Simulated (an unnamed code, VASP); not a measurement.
Mn in VASP and in the unnamed code

INCAR

```
PREC = Accurate ; ENCUT = 520
EDIFF = 1E-7 ; ISMEAR = -1
SIGMA = 0.1 ; LREAL = F
LASPH = T ; NELM = 100
ALGO = Normal ; ISIF = 2
LWAVE = F ; LCHARG = F
GGA = CA ; NBANDS = 34
```

The input KPOINTS:

```
Automatic mesh
0
Gamma
  17 17 5
```

The input POSCAR:

```
Mn
1.0
    2.4340047625      0.0000000000      0.0000000000
   -1.2170023812      2.1079099573      0.0000000000
    0.0000000000      0.0000000000      7.8377764739
Mn
4
Direct
    1.0000000000      0.0000000000      1.0000000000
    1.0000000000      1.0000000000      0.5000000000
    0.3333333333      0.6666666667      0.2500000000
    0.6666666667      0.3333333333      0.7500000000
```

Input for the unnamed code:

```yaml
crystal:
  lattice:
    - [2.4340047625, 0.0, 0.0]
    - [-1.2170023812, 2.1079099573, 0.0]
    - [0.0, 0.0, 7.8377764739]
  atoms:
    - { symbol: Mn, position: [1.0, 0.0, 1.0] }
    - { symbol: Mn, position: [1.0, 1.0, 0.5] }
    - { symbol: Mn, position: [0.3333333333, 0.6666666667, 0.25] }
    - { symbol: Mn, position: [0.6666666667, 0.3333333333, 0.75] }
hamiltonian:
  xc: lda
  pseudopotentials:
    kind: paw
    paw:
      Mn: "pseudopotentials/Mn.paw"
basis:
  ecutwfc: 420
  fft_grid_basis: typed
kpoints:
  mp_grid: { grid: [17, 17, 5], shift: [0, 0, 0] }
magnetization:
  spin_polarized: false
scf:
  occupations: { method: fermi_dirac, width: 0.1 }
  lower_state_search: "off"
output:
  stress: true
```

Alike in both runs: task single point; functional LDA; k mesh 17 × 17 × 5; occupations fermi-dirac, width 0.1 eV; no spin polarisation.

|  | VASP | unnamed code |
| --- | --- | --- |
| version | VASP 6.6.1 | unnamed code |
| potentials or method | VASP PAW LDA potentials, release 64 (Mn_pv), cutoff 520 eV | plane waves (420 eV) with PAW, scalar-relativistic |
| valence electrons in the cell | 52 | 60 |

|  | VASP | unnamed code | unnamed code less VASP |
| --- | --- | --- | --- |
| pressure (GPa) | 0.4 | -0.1 | -0.43 |
| traceless stress, the component that is largest in VASP (GPa) | -0.15 | -0.07 | +0.085 |

LDA's correlation is that of Perdew and Zunger in VASP and of Perdew and Wang (1992) in the unnamed code. VASP's potentials hold 52 valence electrons a cell and the unnamed code's 60, so a difference there can come from the potentials and not from the codes.

How long it took:

|  | VASP | unnamed code |
| --- | --- | --- |
| wall time | not given | 7 s |
| run on | 1 core | 2 threads |
| processor | Intel Xeon 6975P-C (Granite Rapids) | Arm Neoverse N1 |
| launch command | `mpirun -np 1 vasp_std > vasp.out` | not recorded |

Each run was timed once on a host shared with other jobs, which can slow it. A run may also have computed things that aren't shown. The unnamed code was a development build.
